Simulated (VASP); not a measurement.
# RbBr (P4/mmm) in VASP: notebook, part 2 of 2

VASP 6.6.1. The steps go on from the part before.

### 3 Single point, PBEsol (in-plane strain +0.02, then relaxed in part)

Contents of INCAR:

```
ALGO = Normal
EDIFF = 1E-6
ENCUT = 520
GGA = PS
ISIF = 2
ISMEAR = 0
LASPH = T
LCHARG = F
LREAL = F
LWAVE = F
NBANDS = 15
NELM = 80
PREC = Accurate
SIGMA = 0.01
```

Contents of KPOINTS:

```
k-points
0
Gamma
  6 6 6
```

Contents of POSCAR:

```
RbBr
1.0
    4.1514908767      0.0000000000      0.0000000000
    0.0000000000      4.1514908767      0.0000000000
    0.0000000000      0.0000000000      4.0471183470
Rb Br
1 1
Direct
    0.0000000000      0.0000000000      0.0000000000
    0.5000000000      0.5000000000      0.5000000000
```

Potentials or basis: VASP PAW PBE potentials, release 64 (Rb_sv, Br).

Run with:

```
$ cat potpaw_PBE.64/Rb_sv/POTCAR potpaw_PBE.64/Br/POTCAR > POTCAR
$ mpirun -np 1 vasp_std > vasp.out
```

OUTCAR:

```text
EDIFF = 1E-6
   ENCUT = 520
   GGA = PS
   ISIF = 2
   ISMEAR = 0
   LASPH = T
   LREAL = F
   NELM = 80
   PREC = Accurate

 ion  position               nearest neighbor table
   1  0.000  0.000  0.000-   2 3.57   2 3.57   2 3.57   2 3.57   2 3.57   2 3.57   2 3.57   2 3.57

   2  0.500  0.500  0.500-   1 3.57   1 3.57   1 3.57   1 3.57   1 3.57   1 3.57   1 3.57   1 3.57

  LATTYP: Found a simple tetragonal cell.
 ALAT       =     4.1514908767
 C/A-ratio  =     0.9748590247

  Lattice vectors:

 A1 = (   4.1514908767,   0.0000000000,   0.0000000000)
 A2 = (   0.0000000000,   4.1514908767,   0.0000000000)
 A3 = (   0.0000000000,   0.0000000000,   4.0471183470)

Analysis of symmetry for initial positions (statically):
=====================================================================
 Subroutine PRICEL returns:
 Original cell was already a primitive cell.

 Routine SETGRP: Setting up the symmetry group for a
 simple tetragonal supercell.

 Subroutine GETGRP returns: Found 16 space group operations
 (whereof 16 operations were pure point group operations)
 out of a pool of 16 trial point group operations.

The static configuration has the point symmetry D_4h.

Analysis of symmetry for dynamics (positions and initial velocities):
=====================================================================
 Subroutine PRICEL returns:
 Original cell was already a primitive cell.

 Routine SETGRP: Setting up the symmetry group for a
 simple tetragonal supercell.

 Subroutine GETGRP returns: Found 16 space group operations
 (whereof 16 operations were pure point group operations)
 out of a pool of 16 trial point group operations.

The dynamic configuration has the point symmetry D_4h.

 Subroutine INISYM returns: Found 16 space group operations
 (whereof 16 operations are pure point group operations),
 and found     1 'primitive' translations

[... 123 lines left out ...]
   LEPSILON=     F    determine dielectric tensor
   LRPA    =     F    only Hartree local field effects (RPA)
 non-spin polarized calculation
 Gauss-broadening in eV      SIGMA  =   0.01
  energy-cutoff  :      520.00
  volume of cell :       69.75
 maximum number of plane-waves:      1908
 NGX is ok and might be reduce to    32
   NGX = 15   NGY = 15   NGZ = 15

 number of electron      16.0000002 magnetization

 Free energy of the ion-electron system (eV)
  ---------------------------------------------------
  ext. energy  EPLUGINS =         0.00000000
  ---------------------------------------------------
  free energy    TOTEN  =        -6.29542005 eV

  energy without entropy =       -6.29542005  energy(sigma->0) =       -6.29542005

 E-fermi :  -0.5274     XC(G=0):  -8.1503

 val. band max:       -0.6554716980   @ k =   0.5000   0.5000   0.0000
 cond. band min:       3.1866388934   @ k =   0.0000   0.0000   0.0000
 fundamental gap:      3.8421105914
 Fermi energy:        -0.5273668174

 k-point     1 :       0.0000    0.0000    0.0000
  band No.  band energies     occupation
      1     -25.7552      2.00000
      2     -13.3827      2.00000
      3      -9.7538      2.00000
      4      -9.7538      2.00000
      5      -9.7301      2.00000
      6      -0.9334      2.00000
      7      -0.9334      2.00000
      8      -0.8011      2.00000
      9       3.1866      0.00000
     10       4.6673      0.00000
     11       4.7733      0.00000
     12       9.0369      0.00000
     13       9.2652      0.00000
     14       9.2652      0.00000
[... 401 lines left out ...]
      2     -13.2331      2.00000
      3     -10.0085      2.00000
      4      -9.9974      2.00000
      5      -9.6736      2.00000
      6      -1.9748      2.00000
      7      -1.6419      2.00000
      8      -0.8383      2.00000
      9       4.9125      0.00000
     10       5.5428      0.00000
     11       7.3976      0.00000
     12       7.5124      0.00000
     13       8.3580      0.00000
     14       9.4900      0.00000
     15      10.7220      0.00000

 [... further k-points ...]

------------------------ aborting loop because EDIFF is reached ----------------------------------------

  FORCE on cell =-STRESS in cart. coord.  units (eV):
  Direction    XX          YY          ZZ          XY          YZ          ZX
  --------------------------------------------------------------------------------------
  -------------------------------------------------------------------------------------
  Total       -0.3115793     -0.3115793      0.0160255      0.0000000      0.0000000      0.0000000
  in kB       -7.1569029     -7.1569029      0.3681029      0.0000000      0.0000000      0.0000000
  external PRESSURE =      -4.6485677 kB  Pullay stress =       0.0000000 kB

 VOLUME and BASIS-vectors are now :
 -----------------------------------------------------------------------------
  energy-cutoff  :      520.00
  volume of cell :       69.75
      direct lattice vectors                 reciprocal lattice vectors
     4.151490877  0.000000000  0.000000000     0.240877321  0.000000000  0.000000000
     0.000000000  4.151490877  0.000000000     0.000000000  0.240877321  0.000000000
     0.000000000  0.000000000  4.047118347     0.000000000  0.000000000  0.247089389

 POSITION                                       TOTAL-FORCE (eV/Angst)
 -----------------------------------------------------------------------------------
      0.00000      0.00000      0.00000         0.000000      0.000000      0.000000
      2.07575      2.07575      2.02356         0.000000      0.000000      0.000000
 -----------------------------------------------------------------------------------
    total drift:                                0.000000      0.000000     -0.000000

  FREE ENERGIE OF THE ION-ELECTRON SYSTEM (eV)
  ---------------------------------------------------
  free  energy   TOTEN  =        -6.2954200465 eV

  energy  without entropy=       -6.2954200465  energy(sigma->0) =       -6.29542005
```

stdout:

```text
POSCAR found type information on POSCAR RbBr
 POSCAR found :  2 types and       2 ions
 scaLAPACK will be used
 -----------------------------------------------------------------------------
|                                                                             |
|                                                                             |
|     You enforced a specific xc type in the INCAR file but a different       |
|     I HOPE YOU KNOW WHAT YOU ARE DOING!                                     |
|                                                                             |
 -----------------------------------------------------------------------------

 LDA part: xc-table for (Slater+PW92), standard interpolation
 POSCAR, INCAR and KPOINTS ok, starting setup
 FFT: planning ... GRIDC
 FFT: planning ... GRID_SOFT
 FFT: planning ... GRID
 WAVECAR not read
 entering main loop
```

Wall time 14 s (1 thread of AMD EPYC 9R45 (Zen 5), shared host); peak memory 0.17 GiB.

What came out:

| Property | Result |
| --- | --- |
| Free energy | -6.2954 eV |
| Pressure | -0.5 GPa |
| Band gap on the k mesh | 3.84 eV (least direct gap 3.99 eV) |

Levels at points of the mesh, in eV from the valence-band top:
| k point | band 5 | band 6 | band 7 | band 8 | band 9 | band 10 | band 11 | band 12 |
| --- | --- | --- | --- | --- | --- | --- | --- | --- |
| (0.00, 0.00, 0.00) | -9.07 | -0.28 | -0.28 | -0.15 | 3.84 | 5.32 | 5.43 | 9.69 |
| (0.50, 0.00, 0.00) | -9.03 | -1.86 | -0.38 | -0.22 | 6.68 | 6.87 | 7.45 | 8.52 |
| (0.50, 0.50, 0.00) | -9.00 | -1.15 | -1.15 | 0.00 | 5.06 | 6.14 | 7.99 | 7.99 |
| (0.00, 0.00, 0.50) | -9.04 | -1.87 | -0.34 | -0.34 | 6.75 | 6.91 | 7.59 | 8.47 |
| (0.50, 0.00, 0.50) | -9.01 | -1.19 | -1.13 | -0.11 | 5.12 | 5.95 | 7.69 | 7.78 |
| (0.50, 0.50, 0.50) | -9.31 | -1.49 | -1.45 | -1.45 | 8.00 | 8.00 | 8.11 | 9.16 |

Caveat: the cell differs from its parent crystal (in-plane strain +0.02, then relaxed in part); the PAW data sets were made with another functional, which shifts forces and pressure a little. A k mesh can miss the band edges.

### 4 Single point, PBEsol (in-plane strain +0.02)

Contents of INCAR:

```
ALGO     = Normal         # electronic algorithm
EDIFF    = 1E-6           # SCF threshold, eV
ENCUT    = 520            # plane-wave cutoff, eV
GGA      = PS             # functional
ISIF     = 2              # what is computed and relaxed
ISMEAR   = 0              # smearing method
LASPH    = T              # aspherical terms in the spheres
LCHARG   = T              # write CHGCAR
LELF     = T              # ELF
LREAL    = F              # projectors in reciprocal space
LVHAR    = T            
LWAVE    = F              # write WAVECAR
NBANDS   = 15             # bands
NELM     = 100            # most SCF steps
PREC     = Accurate       # precision mode
SIGMA    = 0.01           # smearing width, eV
```

KPOINTS is that of step 3.

POSCAR: that of step 3 with these lines changed.

```diff
@@ -4,3 +4,3 @@
     0.0000000000      4.1514908767      0.0000000000
-    0.0000000000      0.0000000000      4.0471183470
+    0.0000000000      0.0000000000      4.0212480257
 Rb Br
```

Potentials or basis: VASP PAW PBE potentials, release 64 (Rb_sv, Br).

Run with:

```
$ cat potpaw_PBE.64/Rb_sv/POTCAR potpaw_PBE.64/Br/POTCAR > POTCAR
$ mpirun -np 1 vasp_std > vasp.out
```

OUTCAR:

```text
EDIFF = 1E-6
   ENCUT = 520
   GGA = PS
   ISIF = 2
   ISMEAR = 0
   LASPH = T
   LREAL = F
   NELM = 100
   PREC = Accurate

 ion  position               nearest neighbor table
   1  0.000  0.000  0.000-   2 3.56   2 3.56   2 3.56   2 3.56   2 3.56   2 3.56   2 3.56   2 3.56

   2  0.500  0.500  0.500-   1 3.56   1 3.56   1 3.56   1 3.56   1 3.56   1 3.56   1 3.56   1 3.56

  LATTYP: Found a simple tetragonal cell.
 ALAT       =     4.1514908767
 C/A-ratio  =     0.9686274510

[... 621 lines left out ...]

------------------------ aborting loop because EDIFF is reached ----------------------------------------

  FORCE on cell =-STRESS in cart. coord.  units (eV):
  Direction    XX          YY          ZZ          XY          YZ          ZX
  --------------------------------------------------------------------------------------
  -------------------------------------------------------------------------------------
  Total       -0.2972095     -0.2972095      0.1140386      0.0000000      0.0000000     -0.0000000
  in kB       -6.8707515     -6.8707515      2.6362920      0.0000000      0.0000000     -0.0000000
  external PRESSURE =      -3.7017370 kB  Pullay stress =       0.0000000 kB

 VOLUME and BASIS-vectors are now :
 -----------------------------------------------------------------------------
  energy-cutoff  :      520.00
  volume of cell :       69.31
      direct lattice vectors                 reciprocal lattice vectors
     4.151490877  0.000000000  0.000000000     0.240877321  0.000000000  0.000000000
     0.000000000  4.151490877  0.000000000     0.000000000  0.240877321  0.000000000
     0.000000000  0.000000000  4.021248026     0.000000000  0.000000000  0.248679015

 POSITION                                       TOTAL-FORCE (eV/Angst)
 -----------------------------------------------------------------------------------
      0.00000      0.00000      0.00000         0.000000      0.000000      0.000000
      2.07575      2.07575      2.01062         0.000000      0.000000      0.000000
 -----------------------------------------------------------------------------------
    total drift:                                0.000000      0.000000     -0.000000

  FREE ENERGIE OF THE ION-ELECTRON SYSTEM (eV)
  ---------------------------------------------------
  free  energy   TOTEN  =        -6.2949769194 eV

  energy  without entropy=       -6.2949769194  energy(sigma->0) =       -6.29497692
```

stdout:

```text
POSCAR found type information on POSCAR RbBr
 POSCAR found :  2 types and       2 ions
 scaLAPACK will be used
 -----------------------------------------------------------------------------
|                                                                             |
|                                                                             |
|     You enforced a specific xc type in the INCAR file but a different       |
|     I HOPE YOU KNOW WHAT YOU ARE DOING!                                     |
|                                                                             |
 -----------------------------------------------------------------------------

 LDA part: xc-table for (Slater+PW92), standard interpolation
 POSCAR, INCAR and KPOINTS ok, starting setup
 FFT: planning ... GRIDC
 FFT: planning ... GRID_SOFT
 FFT: planning ... GRID
 WAVECAR not read
 entering main loop
```

Run time: 15 s. Hardware: 1 thread of AMD EPYC 9R45 (Zen 5), shared host; peak memory 0.17 GiB.

Results:

```
Free energy            : -6.2950 eV
Pressure               : -0.4 GPa
Band gap on the k mesh : 3.84 eV (least direct gap 3.98 eV)
```

Stress tensor (GPa, compression positive):
```
-0.69  0.00  0.00
 0.00 -0.69  0.00
 0.00  0.00  0.26
```

Levels at points of the mesh, in eV from the valence-band top:
```tsv
k point	band 6	band 7	band 8	band 9	band 10	band 11
(0.00, 0.00, 0.00)	-0.31	-0.31	-0.14	3.84	5.28	5.41
(0.50, 0.00, 0.00)	-1.90	-0.42	-0.22	6.64	6.87	7.45
(0.50, 0.50, 0.00)	-1.18	-1.18	0.00	5.03	6.16	8.02
(0.00, 0.00, 0.50)	-1.91	-0.38	-0.38	6.74	6.92	7.62
(0.50, 0.00, 0.50)	-1.23	-1.15	-0.14	5.11	5.92	7.64
(0.50, 0.50, 0.50)	-1.54	-1.48	-1.48	7.99	7.99	8.13
```

Caveat: the cell differs from its parent crystal (in-plane strain +0.02); the PAW data sets were made with another functional, which shifts forces and pressure a little. A k mesh can miss the band edges.

### 5 Summary

```csv
cell,gap on the mesh (eV),pressure (GPa)
"a = 4.111, b = 4.111, c = 4.046 Å, 2 atoms",3.94,-0.2
"a = 4.151, b = 4.151, c = 4.047 Å, 2 atoms",3.84,-0.5
"a = 4.151, b = 4.151, c = 4.021 Å, 2 atoms",3.84,-0.4
```

Alike in all rows: task single point; level PBEsol; potentials or basis VASP PAW PBE potentials, release 64 (Rb_sv, Br); no spin polarisation; k mesh 6 × 6 × 6; cutoff (eV) 520; smearing gaussian 0.01 eV.

Caveats: the PAW data sets were made with another functional, which shifts forces and pressure a little.

Total energies depend on the potentials used, so only differences within one code and one set of settings carry meaning.
